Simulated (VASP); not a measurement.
## HBr: electric field gradients with PBEsol

The system is HBr.

```
H Br
1.0
     0.00000    3.85497    3.85601
     1.67141    0.00000    3.85601
     1.67141    3.85497    0.00000
H Br
1 1
Direct
  0.00000 0.00000 0.00000
  0.50000 0.50000 0.50000
```

- Program: VASP 6.6.1
- Task: electric field gradients
- Functional: PBEsol
- Potentials or basis: VASP PAW PBE potentials, release 64 (H, Br)
- Cutoff: 520 eV
- k mesh: 9 × 9 × 9
- Occupations: fermi-dirac, width 0.02 eV
- Spin: no spin polarisation
- Dipole correction: no
- Further INCAR settings: ALGO = Normal; EDIFF = 1e-08; NBANDS = 11

The pressure is 0.0 GPa and the band gap on the k mesh is 1.44 eV (least direct gap 1.74 eV). The largest electric field gradient by atom is H +10.6; Br +655.6 V/Å².

Levels at points of the mesh, in eV from the valence-band top:
| k point | band 1 | band 2 | band 3 | band 4 | band 5 | band 6 | band 7 | band 8 |
| --- | --- | --- | --- | --- | --- | --- | --- | --- |
| (0.00, 0.00, 0.00) | -14.26 | -0.32 | -0.30 | -0.30 | 1.70 | 5.95 | 9.54 | 15.04 |

Electric field gradients, principal values (V/Å²):
```tsv
atom	least	middle	greatest (by size)
1 H	-5.289	-5.290	10.579
2 Br	-327.810	-327.817	655.627
```

It took 45 s on 1 thread of Intel(R) Xeon(R) Platinum 8488C (Sapphire Rapids), with other jobs on the host, peak memory 0.23 GiB.

Caveat: without QUAD_EFG the Cq values of the log hold for a quadrupole moment of 1 mb, not for the nuclei; the PAW data sets were made with another functional, which shifts forces and pressure a little. A k mesh can miss the band edges.
